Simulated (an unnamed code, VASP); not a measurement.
# Two plane-wave programs on AlN

Contents of INCAR:

```
PREC = Accurate ; ENCUT = 520
EDIFF = 1E-6 ; ISMEAR = 0
SIGMA = 0.05 ; LREAL = False
LASPH = True ; NELM = 120
ALGO = Normal ; ISIF = 2
LWAVE = False ; LCHARG = False
LDIPOL = True ; IDIPOL = 3
DIPOL = 0.5 0.5 0.380 ; GGA = PE
IVDW = 12 ; NBANDS = 16
GGA_COMPAT = False ; NELMDL = -8
```

KPOINTS

```
regular mesh
0
Gamma
  9 9 1
```

POSCAR

```
AlN
1.0
    3.1210850460      0.0000000000      0.0000000000
   -1.5605425230      2.7029389372      0.0000000000
    0.0000000000      0.0000000000     17.5000000000
Al N
2 2
Direct
    0.3333333333      0.6666666667      0.2571428571
    0.8333333333      0.6666666667      0.5028571429
    0.6666666667      0.3333333333      0.2571428571
    1.1666666667      0.3333333333      0.5028571429
```

Input for the unnamed code:

```yaml
crystal:
  lattice:
    - [3.121085046, 0.0, 0.0]
    - [-1.560542523, 2.7029389372, 0.0]
    - [0.0, 0.0, 17.5]
  atoms:
    - { symbol: Al, position: [0.3333333333, 0.6666666667, 0.2571428571] }
    - { symbol: "N", position: [0.6666666667, 0.3333333333, 0.2571428571] }
    - { symbol: Al, position: [0.8333333333, 0.6666666667, 0.5028571429] }
    - { symbol: "N", position: [1.1666666667, 0.3333333333, 0.5028571429] }
basis:
  ecutwfc: 420
kpoints:
  mp_grid: { grid: [9, 9, 1] }
hamiltonian:
  xc: pbe
  pseudopotentials: { kind: paw, paw: { folder: soft_1 } }
  dispersion: d3bj
scf:
  occupations: { method: gaussian, width: 0.05 }
output:
  forces: true
  eigenvalues: true
efield:
  axis: 3
  dipole_correction: true
  ramp_width: 0.04
```

Alike in both runs: task single point; functional PBE; dispersion D3(BJ); k mesh 9 × 9 × 1; occupations gaussian, width 0.05 eV; no spin polarisation.

|  | VASP | unnamed code |
| --- | --- | --- |
| version | VASP 6.6.1 | unnamed code |
| potentials or method | VASP PAW PBE potentials, release 64 (Al, N), cutoff 520 eV | scalar-relativistic, plane waves, PAW |
| valence electrons in the cell | 16 | 16 |

VASP gave:

* gap on the k mesh at the Fermi level (eV): 2.52
* least direct gap on the mesh (eV): 3.25
* rms of the force components (eV/Å): 0.040

Q: Estimate the unnamed code's values.

A: gap on the k mesh at the Fermi level (eV): 2.51; least direct gap on the mesh (eV): 3.24; rms of the force components (eV/Å): 0.040.

Cost of the runs:

|  | unnamed code | VASP |
| --- | --- | --- |
| wall time | 6.4 s | not given |
| run on | 1 thread | 1 core |
| processor | Arm Neoverse V1 | Intel Xeon Platinum 8488C (Sapphire Rapids) |
| launch command | `dft run input.yaml --threads 1 --pin off --max-ram 3072MiB --backend cpu --events-out ev --progress --plain --runs-dir out` | `mpirun -np 1 vasp_std > vasp.out` |

Each time is that of a single run on a shared host, so it is rough. A time includes anything else that the run computed. The unnamed code was a development build.
